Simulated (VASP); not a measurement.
# GaAs (F-43m) in VASP: notebook

The runs below take GaAs through single point, with r2SCAN, LDA.

Program: VASP 6.6.1. These are calculated values, not measurements. Logs are shortened: lines on timing, memory, paths and dates and some standing lists are left out, and cuts for length are marked.

**Experimental background.**

“Evidence of valence band perturbations in GaAsN/GaAs(001): A combined variable-angle spectroscopic ellipsometry and modulated photoreflectance investigation”, 2008, arxiv:0805.2212 reports, for a bulk crystal of GaAs at 300 K: band gap 1.412 ± 0.01 eV (direct).

The runs below are set against these values where they give the same quantity.

### 1 The cell of the first run

Symmetry: F-43m, No. 216, cubic system. Conventional cell: a = 5.666 Å, b = 5.666 Å, c = 5.666 Å, α = 90.00°, β = 90.00°, γ = 90.00°. Ga (site symmetry -43m) has 4 As at 2.45 Å within 3.2 Å. Within 3.2 Å of As (site symmetry -43m) lie 4 Ga at 2.45 Å.

### 2 Single point, r2SCAN

POSCAR reads:

```
GaAs
1.0
    0.0000000000      2.8330831934      2.8330831934
    2.8330831934      0.0000000000      2.8330831934
    2.8330831934      2.8330831934      0.0000000000
Ga As
1 1
Direct
    0.0000000000      0.0000000000      0.0000000000
    0.2500000000      0.2500000000      0.2500000000
```

INCAR.step1 reads:

```
SYSTEM = GaAs
PREC = Accurate
ENCUT = 550
ISMEAR = 0
SIGMA = 0.01
LREAL = .FALSE.
LASPH = .TRUE.
NELM = 120
NBANDS = 16
GGA = PE
ALGO = Normal
EDIFF = 1E-5
LWAVE = .TRUE.
LCHARG = .FALSE.
GGA_COMPAT = .FALSE.
```

INCAR.step2 reads:

```
SYSTEM = GaAs
PREC = Accurate
ENCUT = 550
EDIFF = 1E-6
ISMEAR = 0
SIGMA = 0.01
LREAL = .FALSE.
LASPH = .TRUE.
NELM = 120
ALGO = Normal
ISIF = 2
LWAVE = .FALSE.
LCHARG = .FALSE.
METAGGA = R2SCAN
LMIXTAU = .TRUE.
NBANDS = 16
ISTART = 1
GGA_COMPAT = .FALSE.
```

KPOINTS reads:

```
Automatic mesh
0
G
  6 6 6
  0 0 0
```

Potentials or basis: VASP PAW PBE potentials, release 64 (Ga_d, As).

Started as:

```sh
cat potpaw_PBE.64/Ga_d/POTCAR potpaw_PBE.64/As/POTCAR > POTCAR
cp INCAR.step1 INCAR
mpirun -np 1 vasp_std > vasp.out
cp INCAR.step2 INCAR
mpirun -np 1 vasp_std > vasp.out
```

OUTCAR:

```text
SYSTEM = GaAs
   PREC = Accurate
   ENCUT = 550
   EDIFF = 1E-6
   ISMEAR = 0
   LREAL = .FALSE.
   LASPH = .TRUE.
   NELM = 120
   ISIF = 2
   METAGGA = R2SCAN
   ISTART = 1

 ion  position               nearest neighbor table
   1  0.000  0.000  0.000-   2 2.45   2 2.45   2 2.45   2 2.45
   2  0.250  0.250  0.250-   1 2.45   1 2.45   1 2.45   1 2.45

  LATTYP: Found a face centered cubic cell.
 ALAT       =     5.6661663868

  Lattice vectors:

 A1 = (   0.0000000000,   2.8330831934,   2.8330831934)
 A2 = (   2.8330831934,   0.0000000000,   2.8330831934)
 A3 = (   2.8330831934,   2.8330831934,   0.0000000000)

Analysis of symmetry for initial positions (statically):
=====================================================================
 Subroutine PRICEL returns:
 Original cell was already a primitive cell.

 Routine SETGRP: Setting up the symmetry group for a
 face centered cubic supercell.

 Subroutine GETGRP returns: Found 24 space group operations
 (whereof 24 operations were pure point group operations)
 out of a pool of 48 trial point group operations.

The static configuration has the point symmetry T_d .

Analysis of symmetry for dynamics (positions and initial velocities):
=====================================================================
 Subroutine PRICEL returns:
 Original cell was already a primitive cell.

 Routine SETGRP: Setting up the symmetry group for a
 face centered cubic supercell.

 Subroutine GETGRP returns: Found 24 space group operations
 (whereof 24 operations were pure point group operations)
 out of a pool of 48 trial point group operations.

The dynamic configuration has the point symmetry T_d .

 Subroutine INISYM returns: Found 24 space group operations
 (whereof 24 operations are pure point group operations),
 and found     1 'primitive' translations

----------------------------------------------------------------------------------------

                                     Primitive cell

  volume of cell :      45.4787

  direct lattice vectors                    reciprocal lattice vectors
     0.000000000  2.833083193  2.833083193    -0.176486169  0.176486169  0.176486169
     2.833083193  0.000000000  2.833083193     0.176486169 -0.176486169  0.176486169
     2.833083193  2.833083193  0.000000000     0.176486169  0.176486169 -0.176486169

  length of vectors
     4.006584675  4.006584675  4.006584675     0.305683012  0.305683012  0.305683012

  position of ions in fractional coordinates (direct lattice)
     0.000000000  0.000000000  0.000000000
     0.250000000  0.250000000  0.250000000

  ion indices of the primitive-cell ions
   primitive index   ion index
                 1           1
                 2           2

----------------------------------------------------------------------------------------

 KPOINTS: Automatic mesh

Automatic generation of k-mesh.
 Grid dimensions read from file:
 generate k-points for:    6    6    6

 Generating k-lattice:

  Cartesian coordinates                     Fractional coordinates (reciprocal lattice)
    -0.029414362  0.029414362  0.029414362     0.166666667  0.000000000  0.000000000
     0.029414362 -0.029414362  0.029414362     0.000000000  0.166666667  0.000000000
     0.029414362  0.029414362 -0.029414362     0.000000000  0.000000000  0.166666667

  Length of vectors
     0.050947169  0.050947169  0.050947169

  Shift w.r.t. Gamma in fractional coordinates (k-lattice)
     0.000000000  0.000000000  0.000000000

 Subroutine IBZKPT returns following result:
 ===========================================

 Found     16 irreducible k-points:

 Following reciprocal coordinates:
            Coordinates               Weight
  0.000000  0.000000  0.000000      1.000000
  0.166667  0.000000  0.000000      8.000000
  0.333333  0.000000  0.000000      8.000000
  0.500000  0.000000  0.000000      4.000000
  0.166667  0.166667  0.000000      6.000000
  0.333333  0.166667  0.000000     24.000000
[... 8 lines left out ...]
 -0.333333  0.333333  0.166667     24.000000
 -0.333333  0.500000  0.166667     12.000000
   k-points           NKPTS =     16   k-points in BZ     NKDIM =     16   number of bands    NBANDS=     16
   number of dos      NEDOS =    301   number of ions     NIONS =      2
   total plane-waves  NPLWV =  32768
   dimension x,y,z NGX =    32 NGY =   32 NGZ =   32
   dimension x,y,z NGXF=    64 NGYF=   64 NGZF=   64
   ions per type =               1   1
   NGX,Y,Z   is equivalent  to a cutoff of  13.28, 13.28, 13.28 a.u.
   NGXF,Y,Z  is equivalent  to a cutoff of  26.56, 26.56, 26.56 a.u.
 SYSTEM =  GaAs
   PREC   = accura    normal or accurate (medium, high low for compatibility)
   ISTART =      1    job   : 0-new  1-cont  2-samecut
   ICHARG =      0    charge: 1-file 2-atom 10-const
   ISPIN  =      1    spin polarized calculation?
   LNONCOLLINEAR =      F non collinear calculations
   LSORBIT =      F    spin-orbit coupling
   LASPH  =      T    aspherical Exc in radial PAW
   ENCUT  =  550.0 eV  40.42 Ry    6.36 a.u.   7.66  7.66  7.66*2*pi/ulx,y,z
   NELM   =    120;   NELMIN=  2; NELMDL=  0     # of ELM steps
   EDIFF  = 0.1E-05   stopping-criterion for ELM
   LREAL  =      F    real-space projection
   EDIFFG = 0.1E-04   stopping-criterion for IOM
   NSW    =      0    number of steps for IOM
   IBRION =     -1    ionic relax: 0-MD 1-quasi-New 2-CG
   NFREE  =      0    steps in history (QN), initial steepest desc. (CG)
   ISIF   =      2    stress and relaxation
   ISYM   =      2    0-nonsym 1-usesym 2-fastsym
   POTIM  = 0.5000    time-step for ionic-motion
   TEBEG  =    0.0;   TEEND  =   0.0 temperature during run
   PSTRESS=    0.0 pullay stress
   NELECT =      18.0000    total number of electrons
   NUPDOWN=      -1.0000    fix difference up-down
   EMIN   =  10.00;   EMAX   =-10.00  energy-range for DOS
   EFERMI =   0.00;   METHOD = LEGACY
   ISMEAR =     0;   SIGMA  =   0.01  broadening in eV -4-tet -1-fermi 0-gaus
   EFERMI_NEDOS =   21; number of points for ismear=-14 and -15
   IALGO  =     38    algorithm
   IMIX   =      4    mixing-type and parameters
     AMIX     =   0.40;   BMIX     =  1.00
     AMIX_MAG =   1.60;   BMIX_MAG =  1.00
  volume/ion in A,a.u.               =      22.74       153.45
  Fermi-wavevector in a.u.,A,eV,Ry     =   1.201978  2.271408 19.657016  1.444750
  Thomas-Fermi vector in A             =   2.337772
   LORBIT       =      0    0 simple, 1 ext, 2 COOP (PROOUT), +10 PAW based schemes
   METAGGA = R2SCAN    functional components
   LHFCALC =     F    Hartree Fock is set to
   AEXX    =    0.0000 exact exchange contribution
   IVDW    =     0    specifies the selected vdW correction
   LEPSILON=     F    determine dielectric tensor
   LRPA    =     F    only Hartree local field effects (RPA)
 non-spin polarized calculation
 Gauss-broadening in eV      SIGMA  =   0.01
  energy-cutoff  :      550.00
  volume of cell :       45.48
 maximum number of plane-waves:      1363
 NGX is ok and might be reduce to    32

 number of electron      18.0000010 magnetization

 Free energy of the ion-electron system (eV)
  ---------------------------------------------------
  ext. energy  EPLUGINS =         0.00000000
  ---------------------------------------------------
  free energy    TOTEN  =       -27.03612921 eV

  energy without entropy =      -27.03612921  energy(sigma->0) =      -27.03612921

 E-fermi :   3.7072     XC(G=0): -10.2208

 val. band max:        3.6233491260   @ k =   0.0000   0.0000   0.0000
 cond. band min:       4.5656081518   @ k =   0.0000   0.0000   0.0000
 fundamental gap:      0.9422590258
 Fermi energy:         3.7072314846

 k-point     1 :       0.0000    0.0000    0.0000
  band No.  band energies     occupation
      1     -11.6105      2.00000
      2     -11.6105      2.00000
      3     -11.6105      2.00000
      4     -11.5226      2.00000
      5     -11.5226      2.00000
      6      -9.5378      2.00000
[... 8 lines left out ...]
     15      14.2347      0.00000
     16      14.2347      0.00000

 k-point     2 :       0.1667    0.0000    0.0000
  band No.  band energies     occupation
      1     -11.6351      2.00000
      2     -11.6042      2.00000
      3     -11.6042      2.00000
      4     -11.5227      2.00000
      5     -11.5227      2.00000
      6      -9.2035      2.00000
[... 8 lines left out ...]
     15      13.1743      0.00000
     16      13.1988      0.00000

 k-point     3 :       0.3333    0.0000    0.0000
  band No.  band energies     occupation
      1     -11.6773      2.00000
      2     -11.5936      2.00000
      3     -11.5936      2.00000
      4     -11.5209      2.00000
      5     -11.5209      2.00000
      6      -8.3441      2.00000
[... 8 lines left out ...]
     15      13.8316      0.00000
     16      13.8316      0.00000

 k-point     4 :       0.5000    0.0000    0.0000
  band No.  band energies     occupation
      1     -11.6960      2.00000
      2     -11.5896      2.00000
      3     -11.5896      2.00000
      4     -11.5188      2.00000
      5     -11.5188      2.00000
      6      -7.7066      2.00000
[... 8 lines left out ...]
     15      16.1499      0.00000
     16      16.1499      0.00000
[... 172 lines left out ...]
 k-point    14 :       0.5000    0.3333    0.1667
  band No.  band energies     occupation
      1     -11.7026      2.00000
      2     -11.5813      2.00000
      3     -11.5746      2.00000
      4     -11.5332      2.00000
      5     -11.5162      2.00000
      6      -7.6568      2.00000
[... 8 lines left out ...]
     15      15.3823      0.00000
     16      17.4588      0.00000

 k-point    15 :      -0.3333    0.3333    0.1667
  band No.  band energies     occupation
      1     -11.7107      2.00000
      2     -11.5803      2.00000
      3     -11.5693      2.00000
      4     -11.5308      2.00000
      5     -11.5187      2.00000
      6      -7.1361      2.00000
[... 8 lines left out ...]
     15      16.5075      0.00000
     16      17.0011      0.00000

 k-point    16 :      -0.3333    0.5000    0.1667
  band No.  band energies     occupation
      1     -11.7199      2.00000
      2     -11.5722      2.00000
      3     -11.5625      2.00000
      4     -11.5383      2.00000
      5     -11.5149      2.00000
      6      -6.8949      2.00000
[... 8 lines left out ...]
     15      16.4480      0.00000
     16      17.7302      0.00000

------------------------ aborting loop because EDIFF is reached ----------------------------------------

  FORCE on cell =-STRESS in cart. coord.  units (eV):
  Direction    XX          YY          ZZ          XY          YZ          ZX
  --------------------------------------------------------------------------------------
  -------------------------------------------------------------------------------------
  Total        0.0352472      0.0352472      0.0352472      0.0000000      0.0000000      0.0000000
  in kB        1.2417291      1.2417291      1.2417291      0.0000000      0.0000000      0.0000000
  external PRESSURE =       1.2417291 kB  Pullay stress =       0.0000000 kB

 VOLUME and BASIS-vectors are now :
 -----------------------------------------------------------------------------
  energy-cutoff  :      550.00
  volume of cell :       45.48
      direct lattice vectors                 reciprocal lattice vectors
     0.000000000  2.833083193  2.833083193    -0.176486169  0.176486169  0.176486169
     2.833083193  0.000000000  2.833083193     0.176486169 -0.176486169  0.176486169
     2.833083193  2.833083193  0.000000000     0.176486169  0.176486169 -0.176486169

 POSITION                                       TOTAL-FORCE (eV/Angst)
 -----------------------------------------------------------------------------------
      0.00000      0.00000      0.00000         0.000000      0.000000     -0.000000
      1.41654      1.41654      1.41654        -0.000000     -0.000000      0.000000
 -----------------------------------------------------------------------------------
    total drift:                               -0.000000     -0.000000     -0.000000

  FREE ENERGIE OF THE ION-ELECTRON SYSTEM (eV)
  ---------------------------------------------------
  free  energy   TOTEN  =       -27.0361292145 eV

  energy  without entropy=      -27.0361292145  energy(sigma->0) =      -27.03612921
```

Run time: 1.7 min. Hardware: 1 thread of Intel Xeon 8481C, shared host; peak memory 0.19 GiB.

Results:

| Item | Value |
| --- | --- |
| Free energy | -27.0361 eV |
| Pressure | 0.1 GPa |
| Band gap on the k mesh | 0.94 eV |

Levels at points of the mesh, in eV from the valence-band top:
```tsv
k point	band 6	band 7	band 8	band 9	band 10	band 11	band 12	band 13
(0.00, 0.00, 0.00)	-13.16	0.00	0.00	0.00	0.94	4.04	4.04	4.04
(0.50, 0.00, 0.00)	-11.33	-6.78	-1.18	-1.18	1.34	4.98	4.98	8.28
(0.50, 0.50, 0.00)	-10.56	-6.96	-2.75	-2.75	1.77	1.95	10.81	10.81
```

Caveat: the PAW data sets were made with another functional, which shifts forces and pressure a little.

### 3 Single point, r2SCAN

POSCAR is that of step 2.

INCAR.step1 reads:

```
PREC = Accurate
ENCUT = 550
ISMEAR = 0
SIGMA = 0.01
LREAL = F
LASPH = T
NELM = 120
NBANDS = 16
GGA = PE
ALGO = Normal
EDIFF = 1E-5
LWAVE = T
LCHARG = F
GGA_COMPAT = F
```

INCAR.step2 reads:

```
PREC = Accurate
ENCUT = 550
EDIFF = 1E-6
ISMEAR = 0
SIGMA = 0.01
LREAL = F
LASPH = T
NELM = 120
ALGO = Normal
ISIF = 2
LWAVE = F
LCHARG = T
METAGGA = R2SCAN
LMIXTAU = T
LELF = T
LVHAR = T
NBANDS = 16
ISTART = 1
GGA_COMPAT = F
```

KPOINTS reads:

```
regular mesh
0
Gamma
  6 6 6
```

Potentials or basis: VASP PAW PBE potentials, release 64 (Ga_d, As).

Started as:

```sh
cat potpaw_PBE.64/Ga_d/POTCAR potpaw_PBE.64/As/POTCAR > POTCAR
cp INCAR.step1 INCAR
mpirun -np 1 vasp_std > vasp.out
cp INCAR.step2 INCAR
mpirun -np 1 vasp_std > vasp.out
```

It took 57 s on 1 thread of Intel Xeon (Emerald Rapids), shared host; peak memory 0.18 GiB.

It converged, with:

```yaml
Free_energy: -27.0361 eV
Pressure: 0.1 GPa
Band_gap_on_the_k_mesh: 0.94 eV
```

Levels at points of the mesh, in eV from the valence-band top:
```
           k point  band 7  band 8  band 9  band 10  band 11  band 12
(0.00, 0.00, 0.00)    0.00    0.00    0.00     0.94     4.04     4.04
(0.50, 0.00, 0.00)   -6.78   -1.18   -1.18     1.34     4.98     4.98
(0.50, 0.50, 0.00)   -6.96   -2.75   -2.75     1.77     1.95    10.81
```

Caveat: the PAW data sets were made with another functional, which shifts forces and pressure a little.

### 4 Single point, LDA

INCAR reads:

```
SYSTEM = GaAs
PREC     = Accurate       ! precision mode
ENCUT    = 500            ! plane-wave cutoff, eV
EDIFF    = 1E-6           ! SCF threshold, eV
ISMEAR   = 0              ! smearing method
SIGMA    = 0.01           ! smearing width, eV
LREAL    = .False.        ! projectors in reciprocal space
LASPH    = .True.         ! aspherical terms in the spheres
NELM     = 120            ! most SCF steps
ALGO     = Normal         ! electronic algorithm
ISIF     = 2              ! what is computed and relaxed
LWAVE    = .False.        ! write WAVECAR
LCHARG   = .False.        ! write CHGCAR
NBANDS   = 16             ! bands
GGA_COMPAT= .False.
```

KPOINTS reads:

```
Automatic mesh
0
Gamma
  8 8 8
  0 0 0
```

POSCAR is that of step 3.

Potentials or basis: VASP PAW LDA potentials, release 64 (Ga_d, As).

Started as:

```sh
cat potpaw_LDA.64/Ga_d/POTCAR potpaw_LDA.64/As/POTCAR > POTCAR
mpirun -np 1 vasp_std > vasp.out
```

It used 19 s of CPU time on 1 thread of Intel Xeon 8481C, on a shared host.

The run converged. Its results:

```
Free energy            : -9.6282 eV
Pressure               : -2.1 GPa
Band gap on the k mesh : 0.28 eV
```

Levels at points of the mesh, in eV from the valence-band top:
| k point | band 6 | band 7 | band 8 | band 9 | band 10 | band 11 | band 12 | band 13 |
| --- | --- | --- | --- | --- | --- | --- | --- | --- |
| (0.00, 0.00, 0.00) | -12.72 | 0.00 | 0.00 | 0.00 | 0.28 | 3.67 | 3.67 | 3.67 |
| (0.50, 0.00, 0.00) | -10.97 | -6.66 | -1.14 | -1.14 | 0.84 | 4.58 | 4.58 | 7.56 |
| (0.50, 0.50, 0.00) | -10.24 | -6.84 | -2.67 | -2.67 | 1.35 | 1.55 | 9.99 | 9.99 |

Caveat: semilocal functionals underestimate gaps, and a narrow one can read as zero.

### 5 Against experiment

Step 2. A measured gap of GaAs is 1.412 eV (direct; 300 K; “Evidence of valence band perturbations in GaAsN/GaAs(001): A combined variable-angle spectroscopic ellipsometry and modulated photoreflectance investigation”, 2008, arxiv:0805.2212); the calculated 0.94 eV misses it by -0.47 eV. 3 values of this kind are on record (1.412 to 1.51 eV); this one was drawn at random among those near their median, those with a stated uncertainty first. Spin-orbit coupling on As, Ga is left out. The value is that of r2SCAN on a finite k mesh, which can miss the band edges, without temperature or zero-point motion.

Step 3. Against the measured gap of GaAs, 1.412 eV (direct; 300 K; “Evidence of valence band perturbations in GaAsN/GaAs(001): A combined variable-angle spectroscopic ellipsometry and modulated photoreflectance investigation”, 2008, arxiv:0805.2212), the calculated 0.94 eV is off by -0.47 eV. 3 values of this kind are on record (1.412 to 1.51 eV); this one was drawn at random among those near their median, those with a stated uncertainty first. Spin-orbit coupling on As, Ga is left out. The value is that of r2SCAN on a finite k mesh, which can miss the band edges, without temperature or zero-point motion.
